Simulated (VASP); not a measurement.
# ScAl (Pm-3m) in VASP: notebook, part 2 of 2

VASP 6.6.1. The steps go on from the part before.

## Step 3: Vibrations by perturbation theory, LDA

The input, INCAR:

```
  ALGO = Normal
  EDIFF = 1E-8
  ENCUT = 500
  GGA_COMPAT = F
  IBRION = 8
  ISIF = 2
  ISMEAR = -1
  LASPH = T
  LCHARG = F
  LREAL = F
  LWAVE = F
  NELM = 120
  NSW = 1
  PREC = Accurate
  SIGMA = 0.15
```

The input, KPOINTS:

```
k-points
0
Gamma
  12 12 12
```

The input, POSCAR:

```
ScAl
1.0
    3.3103886310      0.0000000000      0.0000000000
    0.0000000000      3.3103886310      0.0000000000
    0.0000000000      0.0000000000      3.3103886310
Sc Al
1 1
Direct
    0.5000000000      0.5000000000      0.5000000000
    0.0000000000      0.0000000000      0.0000000000
```

Potentials or basis: VASP PAW LDA potentials, release 64 (Sc_sv, Al).

The run is started by

```bash
cat potpaw_LDA.64/Sc_sv/POTCAR potpaw_LDA.64/Al/POTCAR > POTCAR
mpirun -np 1 vasp_std > vasp.out
```

OUTCAR:

```text
EDIFF = 1E-8
   ENCUT = 500
   IBRION = 8
   ISIF = 2
   ISMEAR = -1
   LASPH = T
   LREAL = F
   NELM = 120
   NSW = 1
   PREC = Accurate

 ion  position               nearest neighbor table
   1  0.500  0.500  0.500-   2 2.87   2 2.87   2 2.87   2 2.87   2 2.87   2 2.87   2 2.87   2 2.87

   2  0.000  0.000  0.000-   1 2.87   1 2.87   1 2.87   1 2.87   1 2.87   1 2.87   1 2.87   1 2.87

  LATTYP: Found a simple cubic cell.
 ALAT       =     3.3103886310

  Lattice vectors:

 A1 = (   3.3103886310,   0.0000000000,   0.0000000000)
 A2 = (   0.0000000000,   3.3103886310,   0.0000000000)
 A3 = (   0.0000000000,   0.0000000000,   3.3103886310)

Analysis of symmetry for initial positions (statically):
=====================================================================
 Subroutine PRICEL returns:
 Original cell was already a primitive cell.

 Routine SETGRP: Setting up the symmetry group for a
 simple cubic supercell.

 Subroutine GETGRP returns: Found 48 space group operations
 (whereof 48 operations were pure point group operations)
 out of a pool of 48 trial point group operations.

The static configuration has the point symmetry O_h .

Analysis of symmetry for dynamics (positions and initial velocities):
=====================================================================
 Subroutine PRICEL returns:
 Original cell was already a primitive cell.

 Routine SETGRP: Setting up the symmetry group for a
 simple cubic supercell.

 Subroutine GETGRP returns: Found 48 space group operations
 (whereof 48 operations were pure point group operations)
 out of a pool of 48 trial point group operations.

The dynamic configuration has the point symmetry O_h .

 Subroutine INISYM returns: Found 48 space group operations
 (whereof 48 operations are pure point group operations),
 and found     1 'primitive' translations

----------------------------------------------------------------------------------------

                                     Primitive cell

  volume of cell :      36.2775

  direct lattice vectors                    reciprocal lattice vectors
     3.310388631  0.000000000  0.000000000     0.302079336  0.000000000  0.000000000
     0.000000000  3.310388631  0.000000000     0.000000000  0.302079336  0.000000000
     0.000000000  0.000000000  3.310388631     0.000000000  0.000000000  0.302079336

  length of vectors
     3.310388631  3.310388631  3.310388631     0.302079336  0.302079336  0.302079336

  position of ions in fractional coordinates (direct lattice)
     0.500000000  0.500000000  0.500000000
     0.000000000  0.000000000  0.000000000

  ion indices of the primitive-cell ions
   primitive index   ion index
                 1           1
                 2           2

[... 139 lines left out ...]
     11      10.2269      0.00000
[... 309 lines left out ...]
 k-point    24 :       0.4167    0.3333    0.0000
  band No.  band energies     occupation
      1     -42.3925      2.00000
      2     -21.5372      2.00000
      3     -21.4923      2.00000
      4     -21.3169      2.00000
      5       0.9068      2.00000
      6       3.5320      2.00000
      7       4.8890      1.99973
      8       6.5396      0.22282
      9       7.6388      0.00016
     10       8.0846      0.00001
     11      10.0839      0.00000

 [... further k-points ...]

------------------------ aborting loop because EDIFF is reached ----------------------------------------

  FORCE on cell =-STRESS in cart. coord.  units (eV):
  Direction    XX          YY          ZZ          XY          YZ          ZX
  --------------------------------------------------------------------------------------
  -------------------------------------------------------------------------------------
  Total        0.0433554      0.0433554      0.0433554     -0.0000000     -0.0000000      0.0000000
  in kB        1.9147691      1.9147691      1.9147691     -0.0000000     -0.0000000      0.0000000
  external PRESSURE =       1.9147691 kB  Pullay stress =       0.0000000 kB

 VOLUME and BASIS-vectors are now :
 -----------------------------------------------------------------------------
  energy-cutoff  :      500.00
  volume of cell :       36.28
      direct lattice vectors                 reciprocal lattice vectors
     3.310388631  0.000000000  0.000000000     0.302079336  0.000000000  0.000000000
     0.000000000  3.310388631  0.000000000     0.000000000  0.302079336  0.000000000
     0.000000000  0.000000000  3.310388631     0.000000000  0.000000000  0.302079336

 POSITION                                       TOTAL-FORCE (eV/Angst)
 -----------------------------------------------------------------------------------
      1.65519      1.65519      1.65519         0.000000      0.000000      0.000000
      0.00000      0.00000      0.00000         0.000000      0.000000      0.000000
 -----------------------------------------------------------------------------------
    total drift:                                0.000000     -0.000000     -0.000000

  FREE ENERGIE OF THE ION-ELECTRON SYSTEM (eV)
  ---------------------------------------------------
  free  energy   TOTEN  =       -11.9216140831 eV

  energy  without entropy=      -11.8488153985  energy(sigma->0) =      -11.88521474

[... ionic steps 2 to 3 ...]

--------------------------------------- Ionic step        4  -------------------------------------------

------------------------ aborting loop because EDIFF is reached ----------------------------------------

[... ionic steps 5 to 6 ...]

--------------------------------------- Ionic step        7  -------------------------------------------

 Free energy of the ion-electron system (eV)
  ---------------------------------------------------
  ---------------------------------------------------
  free energy    TOTEN  =        -0.00621689 eV

  energy without entropy =       -0.00621689

------------------------ aborting loop because EDIFF is reached ----------------------------------------

 INTERNAL STRAIN TENSOR  FOR ION    2  DIRECTION 1   (eV/Angst):
 -----------------------------------------------------------------------------
    -0.01676  0.00000  0.00000
     0.00000  0.00999  0.00000
     0.00000  0.00000  0.00999

 INTERNAL STRAIN TENSOR FOR ION    2 for displacements in x,y,z  (eV/Angst):
          X           Y           Z          XY          YZ          ZX
  --------------------------------------------------------------------------------
  x     0.00000     0.00000     0.00000     0.00000     0.00000     0.00000
  y     0.00000     0.00000     0.00000     0.00000     0.00000     0.00000
  z     0.00000     0.00000     0.00000     0.00000     0.00000     0.00000

 SECOND DERIVATIVES (NOT SYMMETRIZED)
 ------------------------------------
               1X          1Y          1Z          2X          2Y          2Z
  1X    -5.434886   -0.000000   -0.000000    5.434886    0.000000    0.000000
  1Y    -0.000000   -5.434886   -0.000000    0.000000    5.434886    0.000000
  1Z    -0.000000   -0.000000   -5.434886    0.000000    0.000000    5.434886
  2X     5.435565   -0.000000    0.000000   -5.435565    0.000000    0.000000
  2Y    -0.000000    5.435565    0.000000    0.000000   -5.435565    0.000000
  2Z    -0.000000   -0.000000    5.435565    0.000000    0.000000   -5.435565

 Eigenvectors and eigenvalues of the dynamical matrix
 ----------------------------------------------------

   1 f  =    8.875978 THz    55.769413 2PiTHz  296.070748 cm-1    36.708078 meV
             X         Y         Z           dx          dy          dz
      1.655194  1.655194  1.655194     0.612401    0.000000   -0.000000
      0.000000  0.000000  0.000000    -0.790547   -0.000000   -0.000000
[... 21 lines left out ...]
   6 f/i=    0.000268 THz     0.001686 2PiTHz    0.008951 cm-1     0.001110 meV
             X         Y         Z           dx          dy          dz
      1.655194  1.655194  1.655194     0.071314    0.675074    0.405159
      0.000000  0.000000  0.000000     0.055243    0.522949    0.313859

--------------------------------------------------------------------------------------------------------

 ELASTIC MODULI CONTR FROM IONIC RELAXATION (kBar)
 Direction    XX          YY          ZZ          XY          YZ          ZX
 --------------------------------------------------------------------------------
 XX           0.0000      0.0000      0.0000      0.0000      0.0000      0.0000
 YY           0.0000      0.0000      0.0000      0.0000      0.0000      0.0000
 ZZ           0.0000      0.0000      0.0000      0.0000      0.0000      0.0000
 XY           0.0000      0.0000      0.0000      0.0000      0.0000      0.0000
 YZ           0.0000      0.0000      0.0000      0.0000      0.0000      0.0000
 ZX           0.0000      0.0000      0.0000      0.0000      0.0000      0.0000
 --------------------------------------------------------------------------------
```

OSZICAR:

```text
N       E                     dE             d eps       ncg     rms          rms(c)
DAV:   1     0.140513939359E+03    0.14051E+03   -0.67909E+03  1904   0.120E+03
DAV:   2    -0.901042981449E+01   -0.14952E+03   -0.14636E+03  2115   0.410E+02
DAV:   3    -0.129346231861E+02   -0.39242E+01   -0.37475E+01  2960   0.906E+01
DAV:   4    -0.130066917987E+02   -0.72069E-01   -0.70703E-01  2948   0.832E+00
[... 45 lines left out ...]
RMM:   8    -0.621671685968E-02   -0.26518E-06   -0.93220E-09  8989   0.743E-04    0.204E-04
RMM:   9    -0.621687074776E-02   -0.15389E-06   -0.35489E-09  8094   0.395E-04    0.188E-05
RMM:  10    -0.621690045137E-02   -0.29704E-07   -0.28814E-09  8023   0.200E-04    0.213E-05
RMM:  11    -0.621688655627E-02    0.13895E-07   -0.27386E-09  8826   0.115E-04    0.507E-06
RMM:  12    -0.621689330344E-02   -0.67472E-08   -0.26848E-09  8257   0.878E-05    0.483E-07
 Linear response finished
```

Run time: 2.1 min. Hardware: 1 thread of Oxide Virtual Turin-like, shared host; peak memory 0.28 GiB.

What came out:

```
Highest phonon frequency at Γ : 296 cm⁻¹
```

Phonon frequencies in cm⁻¹ (negative: imaginary):
```tsv
q point	frequencies
(0.000, 0.000, 0.000)	0 0 0 296 296 296
```

## Step 4: Elastic constants, LDA

The input, INCAR:

```
  ALGO = Normal
  EDIFF = 1E-8
  ENCUT = 500
  GGA_COMPAT = False
  IBRION = 6
  ISIF = 3
  ISMEAR = -1
  LASPH = True
  LCHARG = False
  LREAL = False
  LWAVE = False
  NBANDS = 14
  NELM = 120
  NFREE = 2
  NSW = 1
  POTIM = 0.015
  PREC = Accurate
  SIGMA = 0.15
```

KPOINTS is that of step 3.

POSCAR is that of step 3.

The run is started by

```bash
cat potpaw_LDA.64/Sc_sv/POTCAR potpaw_LDA.64/Al/POTCAR > POTCAR
mpirun -np 1 vasp_std > vasp.out
```

Run time: 21 min. Hardware: 1 thread of Oxide Virtual Turin-like, shared host; peak memory 0.45 GiB.

It converged, with:

- Elastic constants C11, C12, C44: 102, 79, 97 GPa
- Voigt bulk modulus: 86 GPa
- Highest phonon frequency at Γ: 296 cm⁻¹

Phonon frequencies in cm⁻¹ (negative: imaginary):
```csv
q point,frequencies
"(0.000, 0.000, 0.000)",0 0 0 296 296 296
```

Elastic tensor in Voigt notation (GPa, in the Cartesian axes of the cell as first typed):
```
102  79  79   0   0   0
 79 102  79   0   0   0
 79  79 102   0   0   0
  0   0   0  97   0   0
  0   0   0   0  97   0
  0   0   0   0   0  97
```

Clamped-ion elastic tensor (GPa):
```
102  79  79   0   0   0
 79 102  79   0   0   0
 79  79 102   0   0   0
  0   0   0  97   0   0
  0   0   0   0  97   0
  0   0   0   0   0  97
```
